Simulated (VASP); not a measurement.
# In2Se3 (Pmmm) in VASP: single point with PBE

Aim: the single point of In2Se3 with PBE.

All numbers are computed with VASP 6.6.1; they aren't measurements. Logs are shortened: lines on timing, memory, paths and dates and some standing lists are left out, and cuts for length are marked.

## (1) The cell of the first run

The structure is orthorhombic, space group Pmmm (No. 47). Conventional cell: a = 3.890 Å, b = 5.387 Å, c = 6.585 Å, α = 90.00°, β = 90.00°, γ = 90.00°. Within 2.6 Å of In (site symmetry mmm) lie 2 In at 1.94 Å and 2 Se at 1.96 Å. In (site symmetry mmm) has 2 In at 1.94 Å within 2.6 Å. Se (site symmetry mm2) has 1 In at 1.96 Å and 2 Se at 2.36 Å within 2.6 Å. Within 3.1 Å of Se (site symmetry mmm) lie 4 Se at 2.36 Å.

## (2) Single point, PBE

File INCAR:

```
SYSTEM = In2Se3
ALGO = Normal
EDIFF = 1E-6
ENCUT = 520
GGA = PE
ISIF = 2
ISMEAR = 0
LASPH = .True.
LCHARG = .False.
LREAL = .False.
LWAVE = .False.
NBANDS = 30
NELM = 60
PREC = Accurate
SIGMA = 0.1
```

File KPOINTS:

```
k-points
0
Gamma
  4 4 4
  0 0 0
```

File POSCAR:

```
In2Se3
1.0
    3.8898633000      0.0000000000      0.0000000000
    0.0000000000      5.3870540200      0.0000000000
    0.0000000000      0.0000000000      6.5854173500
In Se
2 3
Direct
    0.5000000000      0.0000000000      0.5000000000
    0.0000000000      0.0000000000      0.5000000000
    0.5000000000      0.0000000000      0.2018534300
    0.5000000000      0.0000000000      0.7981465700
    0.0000000000      0.0000000000      0.0000000000
```

Potentials or basis: VASP PAW PBE potentials, release 64 (In_d, Se).

Command:

```bash
cat potpaw_PBE.64/In_d/POTCAR potpaw_PBE.64/Se/POTCAR > POTCAR
mpirun -np 1 vasp_std > vasp.out
```

OUTCAR:

```text
SYSTEM = In2Se3
   EDIFF = 1E-6
   ENCUT = 520
   GGA = PE
   ISIF = 2
   ISMEAR = 0
   LASPH = .True.
   LREAL = .False.
   NELM = 60
   PREC = Accurate

 ion  position               nearest neighbor table
   1  0.500  0.000  0.500-   2 1.94   2 1.94   4 1.96   3 1.96
   2  0.000  0.000  0.500-   1 1.94   1 1.94   4 2.76   3 2.76   3 2.76   4 2.76   5 3.29   5 3.29

   3  0.500  0.000  0.202-   1 1.96   5 2.36   5 2.36   4 2.66   2 2.76   2 2.76
   4  0.500  0.000  0.798-   1 1.96   5 2.36   5 2.36   3 2.66   2 2.76   2 2.76
   5  0.000  0.000  0.000-   3 2.36   4 2.36   3 2.36   4 2.36   2 3.29   2 3.29

 -----------------------------------------------------------------------------
|                                                                             |
|           W    W    AA    RRRRR   N    N  II  N    N   GGGG   !!!           |
|           W    W   A  A   R    R  NN   N  II  NN   N  G    G  !!!           |
|           W    W  A    A  R    R  N N  N  II  N N  N  G       !!!           |
|           W WW W  AAAAAA  RRRRR   N  N N  II  N  N N  G  GGG   !            |
|           WW  WW  A    A  R   R   N   NN  II  N   NN  G    G                |
|           W    W  A    A  R    R  N    N  II  N    N   GGGG   !!!           |
|                                                                             |
|     The distance between some ions is very small. Please check the          |
|     nearest-neighbor list in the OUTCAR file.                               |
|     I HOPE YOU KNOW WHAT YOU ARE DOING!                                     |
|                                                                             |
 -----------------------------------------------------------------------------

  LATTYP: Found a simple orthorhombic cell.
 ALAT       =     3.8898633000
 B/A-ratio  =     1.3848954589
 C/A-ratio  =     1.6929688377

  Lattice vectors:

 A1 = (   3.8898633000,   0.0000000000,   0.0000000000)
 A2 = (   0.0000000000,   5.3870540200,   0.0000000000)
 A3 = (   0.0000000000,   0.0000000000,   6.5854173500)

Analysis of symmetry for initial positions (statically):
=====================================================================
 Subroutine PRICEL returns:
 Original cell was already a primitive cell.

 Routine SETGRP: Setting up the symmetry group for a
 simple orthorhombic supercell.

 Subroutine GETGRP returns: Found  8 space group operations
 (whereof  8 operations were pure point group operations)
 out of a pool of  8 trial point group operations.

The static configuration has the point symmetry D_2h.

Analysis of symmetry for dynamics (positions and initial velocities):
=====================================================================
 Subroutine PRICEL returns:
 Original cell was already a primitive cell.

 Routine SETGRP: Setting up the symmetry group for a
 simple orthorhombic supercell.

 Subroutine GETGRP returns: Found  8 space group operations
 (whereof  8 operations were pure point group operations)
 out of a pool of  8 trial point group operations.

The dynamic configuration has the point symmetry D_2h.

 Subroutine INISYM returns: Found  8 space group operations
 (whereof  8 operations are pure point group operations),
 and found     1 'primitive' translations

----------------------------------------------------------------------------------------

                                     Primitive cell

  volume of cell :     137.9968

  direct lattice vectors                    reciprocal lattice vectors
     3.889863300  0.000000000  0.000000000     0.257078443  0.000000000  0.000000000
     0.000000000  5.387054020  0.000000000     0.000000000  0.185630216  0.000000000
     0.000000000  0.000000000  6.585417350     0.000000000  0.000000000  0.151850664

  length of vectors
     3.889863300  5.387054020  6.585417350     0.257078443  0.185630216  0.151850664

  position of ions in fractional coordinates (direct lattice)
     0.500000000  0.000000000  0.500000000
     0.000000000  0.000000000  0.500000000
     0.500000000  0.000000000  0.201853430
     0.500000000  0.000000000  0.798146570
     0.000000000  0.000000000  0.000000000

  ion indices of the primitive-cell ions
   primitive index   ion index
                 1           1
                 2           2
                 3           3
                 4           4
                 5           5

----------------------------------------------------------------------------------------

 KPOINTS: k-points

Automatic generation of k-mesh.
 Grid dimensions read from file:
 generate k-points for:    4    4    4

 Generating k-lattice:

  Cartesian coordinates                     Fractional coordinates (reciprocal lattice)
     0.064269611  0.000000000  0.000000000     0.250000000  0.000000000  0.000000000
     0.000000000  0.046407554  0.000000000     0.000000000  0.250000000  0.000000000
     0.000000000  0.000000000  0.037962666     0.000000000  0.000000000  0.250000000

  Length of vectors
     0.064269611  0.046407554  0.037962666

  Shift w.r.t. Gamma in fractional coordinates (k-lattice)
     0.000000000  0.000000000  0.000000000

 Subroutine IBZKPT returns following result:
 ===========================================

 Found     27 irreducible k-points:

 Following reciprocal coordinates:
            Coordinates               Weight
  0.000000  0.000000  0.000000      1.000000
  0.250000  0.000000  0.000000      2.000000
  0.500000  0.000000  0.000000      1.000000
  0.000000  0.250000  0.000000      2.000000
  0.250000  0.250000  0.000000      4.000000
  0.500000  0.250000  0.000000      2.000000
[... 16 lines left out ...]
  0.250000  0.250000  0.500000      4.000000
  0.500000  0.250000  0.500000      2.000000
 [... further k-points ...]
   k-points           NKPTS =     27   k-points in BZ     NKDIM =     27   number of bands    NBANDS=     30
   number of dos      NEDOS =    301   number of ions     NIONS =      5
   total plane-waves  NPLWV =  60000
   dimension x,y,z NGX =    30 NGY =   40 NGZ =   50
   dimension x,y,z NGXF=    60 NGYF=   80 NGZF=  100
   ions per type =               2   3
   NGX,Y,Z   is equivalent  to a cutoff of  12.82, 12.34, 12.62 a.u.
   NGXF,Y,Z  is equivalent  to a cutoff of  25.64, 24.69, 25.24 a.u.
 SYSTEM =  In2Se3
   PREC   = accura    normal or accurate (medium, high low for compatibility)
   ISTART =      0    job   : 0-new  1-cont  2-samecut
   ICHARG =      2    charge: 1-file 2-atom 10-const
   ISPIN  =      1    spin polarized calculation?
   LNONCOLLINEAR =      F non collinear calculations
   LSORBIT =      F    spin-orbit coupling
   LASPH  =      T    aspherical Exc in radial PAW
   ENCUT  =  520.0 eV  38.22 Ry    6.18 a.u.   7.23 10.02 12.24*2*pi/ulx,y,z
   NELM   =     60;   NELMIN=  2; NELMDL= -5     # of ELM steps
   EDIFF  = 0.1E-05   stopping-criterion for ELM
   LREAL  =      F    real-space projection
   EDIFFG = 0.1E-04   stopping-criterion for IOM
   NSW    =      0    number of steps for IOM
   IBRION =     -1    ionic relax: 0-MD 1-quasi-New 2-CG
   NFREE  =      0    steps in history (QN), initial steepest desc. (CG)
   ISIF   =      2    stress and relaxation
   ISYM   =      2    0-nonsym 1-usesym 2-fastsym
   POTIM  = 0.5000    time-step for ionic-motion
   TEBEG  =    0.0;   TEEND  =   0.0 temperature during run
   PSTRESS=    0.0 pullay stress
   NELECT =      44.0000    total number of electrons
   NUPDOWN=      -1.0000    fix difference up-down
   EMIN   =  10.00;   EMAX   =-10.00  energy-range for DOS
   EFERMI =   0.00;   METHOD = LEGACY
   ISMEAR =     0;   SIGMA  =   0.10  broadening in eV -4-tet -1-fermi 0-gaus
   EFERMI_NEDOS =   21; number of points for ismear=-14 and -15
   IALGO  =     38    algorithm
   IMIX   =      4    mixing-type and parameters
     AMIX     =   0.40;   BMIX     =  1.00
     AMIX_MAG =   1.60;   BMIX_MAG =  1.00
  volume/ion in A,a.u.               =      27.60       186.25
  Fermi-wavevector in a.u.,A,eV,Ry     =   1.118414  2.113497 17.018857  1.250851
  Thomas-Fermi vector in A             =   2.255045
   LORBIT       =      0    0 simple, 1 ext, 2 COOP (PROOUT), +10 PAW based schemes
   GGA     = PE    functional components
   LHFCALC =     F    Hartree Fock is set to
   AEXX    =    0.0000 exact exchange contribution
   IVDW    =     0    specifies the selected vdW correction
   LEPSILON=     F    determine dielectric tensor
   LRPA    =     F    only Hartree local field effects (RPA)
 non-spin polarized calculation
 Gauss-broadening in eV      SIGMA  =   0.10
  energy-cutoff  :      520.00
  volume of cell :      138.00
 maximum number of plane-waves:      3739
 NGX is ok and might be reduce to    30
   NGX = 15   NGY = 21   NGZ = 25

 number of electron      44.0000005 magnetization

 Free energy of the ion-electron system (eV)
  ---------------------------------------------------
  ext. energy  EPLUGINS =         0.00000000
  ---------------------------------------------------
  free energy    TOTEN  =         9.86748702 eV

  energy without entropy =        9.87816638  energy(sigma->0) =        9.87282670

 E-fermi :   5.4646     XC(G=0):  -8.2712

 val. band max:        5.4632959345   @ k =   0.5000   0.5000   0.0000
 cond. band min:       5.5084306200   @ k =   0.5000   0.0000   0.0000
 fundamental gap:      0.0451346855
 Fermi energy:         5.4646078058

 k-point     1 :       0.0000    0.0000    0.0000
  band No.  band energies     occupation
      1     -18.3534      2.00000
      2     -16.2005      2.00000
      3     -15.8916      2.00000
      4     -15.4908      2.00000
      5     -13.6196      2.00000
      6     -12.5524      2.00000
[... 22 lines left out ...]
     29      10.2062      0.00000
     30      10.9318      0.00000

 k-point     2 :       0.2500    0.0000    0.0000
  band No.  band energies     occupation
      1     -17.3399      2.00000
      2     -15.6680      2.00000
      3     -15.6539      2.00000
      4     -14.9321      2.00000
      5     -13.5675      2.00000
      6     -12.1473      2.00000
[... 22 lines left out ...]
     29      10.4942      0.00000
     30      10.7799      0.00000

 k-point     3 :       0.5000    0.0000    0.0000
  band No.  band energies     occupation
      1     -16.2301      2.00000
      2     -14.6667      2.00000
      3     -14.1159      2.00000
      4     -13.8017      2.00000
      5     -13.6490      2.00000
      6     -13.5118      2.00000
[... 682 lines left out ...]
     29      10.9905      0.00000
     30      11.2488      0.00000

 k-point    24 :       0.5000    0.2500    0.5000
  band No.  band energies     occupation
      1     -16.1721      2.00000
      2     -14.6786      2.00000
      3     -14.0872      2.00000
      4     -13.8020      2.00000
      5     -13.6486      2.00000
      6     -13.5267      2.00000
[... 22 lines left out ...]
     29      10.9132      0.00000
     30      11.1231      0.00000

 [... further k-points ...]
[... 5 lines left out ...]
  --------------------------------------------------------------------------------------
  -------------------------------------------------------------------------------------
  Total      122.0444646     -0.5247247     92.9224988      0.0000000      0.0000000      0.0000000
  in kB     1416.9668675     -6.0921854   1078.8535348      0.0000000      0.0000000      0.0000000
  external PRESSURE =     829.9094056 kB  Pullay stress =       0.0000000 kB

 VOLUME and BASIS-vectors are now :
 -----------------------------------------------------------------------------
  energy-cutoff  :      520.00
  volume of cell :      138.00
      direct lattice vectors                 reciprocal lattice vectors
     3.889863300  0.000000000  0.000000000     0.257078443  0.000000000  0.000000000
     0.000000000  5.387054020  0.000000000     0.000000000  0.185630216  0.000000000
     0.000000000  0.000000000  6.585417350     0.000000000  0.000000000  0.151850664

 POSITION                                       TOTAL-FORCE (eV/Angst)
 -----------------------------------------------------------------------------------
      1.94493      0.00000      3.29271         0.000000      0.000000      0.000000
      0.00000      0.00000      3.29271         0.000000      0.000000      0.000000
      1.94493      0.00000      1.32929         0.000000      0.000000    -14.977034
      1.94493      0.00000      5.25613         0.000000      0.000000     14.977034
      0.00000      0.00000      0.00000         0.000000      0.000000      0.000000
 -----------------------------------------------------------------------------------
    total drift:                                0.000000     -0.000000      0.000000

  FREE ENERGIE OF THE ION-ELECTRON SYSTEM (eV)
  ---------------------------------------------------
  free  energy   TOTEN  =         9.8674870234 eV

  energy  without entropy=        9.8781663767  energy(sigma->0) =        9.87282670
```

Wall time 87 s (1 thread of AMD EPYC 7R13 (Zen 3), shared host); peak memory 0.25 GiB.

Results:

```yaml
Free_energy: 9.8675 eV
Pressure: 83.0 GPa
Largest_force: 14.977 eV/Å
Band_gap_on_the_k_mesh: zero (band 22 reaches 6.03 eV, above the bottom of band 23 at 4.27 eV)
```

Forces on the atoms (eV/Å):
```
In    0.000   0.000   0.000
In    0.000   0.000   0.000
Se    0.000   0.000 -14.977
Se    0.000   0.000  14.977
Se    0.000   0.000   0.000
```

Stress tensor (GPa, compression positive):
```
141.70   0.00   0.00
  0.00  -0.61   0.00
  0.00   0.00 107.89
```

Levels at points of the mesh, in eV from the Fermi level:
```tsv
k point	band 18	band 19	band 20	band 21	band 22	band 23	band 24	band 25	band 26	band 27
(0.00, 0.00, 0.00)	-4.10	-3.43	-3.08	-3.05	-2.02	-1.19	0.59	1.33	2.64	3.68
(0.50, 0.00, 0.00)	-3.67	-3.63	-3.01	-0.51	0.04	0.86	1.09	1.11	2.99	3.99
(0.00, 0.50, 0.00)	-4.10	-3.62	-3.43	-3.03	-1.99	-1.01	0.21	2.75	4.20	4.66
(0.50, 0.50, 0.00)	-3.84	-3.67	-3.15	-0.43	0.00	0.14	0.50	1.16	3.27	3.94
(0.00, 0.00, 0.50)	-6.10	-5.70	-3.08	-0.53	-0.04	0.44	1.50	1.63	1.77	2.25
(0.50, 0.00, 0.50)	-4.48	-4.38	-3.68	-3.56	0.32	2.74	2.83	3.40	3.44	3.59
(0.00, 0.50, 0.50)	-6.10	-6.01	-3.04	-0.65	-0.52	0.46	1.78	1.90	2.80	4.61
(0.50, 0.50, 0.50)	-4.69	-4.55	-3.75	-3.66	-0.55	2.01	2.90	3.81	4.11	4.79
```

Caveat: the k points lie up to 0.40 Å⁻¹ apart; spin-orbit coupling is left out, which moves the levels of the heavy elements; forces of over 1 eV/Å act on the atoms, so gaps and moduli don't describe the material at rest.
